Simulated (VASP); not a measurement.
Wanted: the native input for a VASP 6.6.1 run.

```
Task                   : single point
Functional             : PBE
Potentials or basis    : VASP PAW PBE potentials, release 64 (Al, P)
Cutoff                 : 500 eV
k mesh                 : 4 × 4 × 4
Occupations            : gaussian, width 0.01 eV
Spin                   : no spin polarisation
Dipole correction      : no
Further INCAR settings : ALGO = Normal; EDIFF = 1e-06; NBANDS = 16
```

The structure of AlP (m.gw) lies in POSCAR:

```
AlP
1.0
    3.8717334352      0.0000000000      0.0000000000
    0.0000000000      5.4754579339      0.0000000000
    0.0000000000      0.0000000000      3.9093203671
Al P
2 2
Direct
    0.0000000000      0.0007367259      0.0000000000
    0.5000000000      0.5007367259      0.5000000000
    0.0000000000      0.2492632741      0.5000000000
    0.5000000000      0.7492632741      0.0000000000
```

These files were run (other wordings do the same):

INCAR

```
SYSTEM = AlP
ALGO = Normal
EDIFF = 1E-6
ENCUT = 500
GGA = PE
GGA_COMPAT = .FALSE.
ISIF = 2
ISMEAR = 0
LASPH = .TRUE.
LCHARG = .FALSE.
LREAL = .FALSE.
LWAVE = .FALSE.
NBANDS = 16
NELM = 120
PREC = Accurate
SIGMA = 0.01
```

KPOINTS

```
k-points
0
G
  4 4 4
  0 0 0
```

Potentials or basis: VASP PAW PBE potentials, release 64 (Al, P).

The run is started by

```sh
$ cat potpaw_PBE.64/Al/POTCAR potpaw_PBE.64/P/POTCAR > POTCAR
$ mpirun -np 1 vasp_std > vasp.out
```

It gave:

The pressure is 0.7 GPa and the largest force is 0.003 eV/Å. The band gap on the k mesh is 1.55 eV.

It took 12 s on 1 thread of AMD EPYC 9R45 (Zen 5) (shared host), peak memory 0.15 GiB.
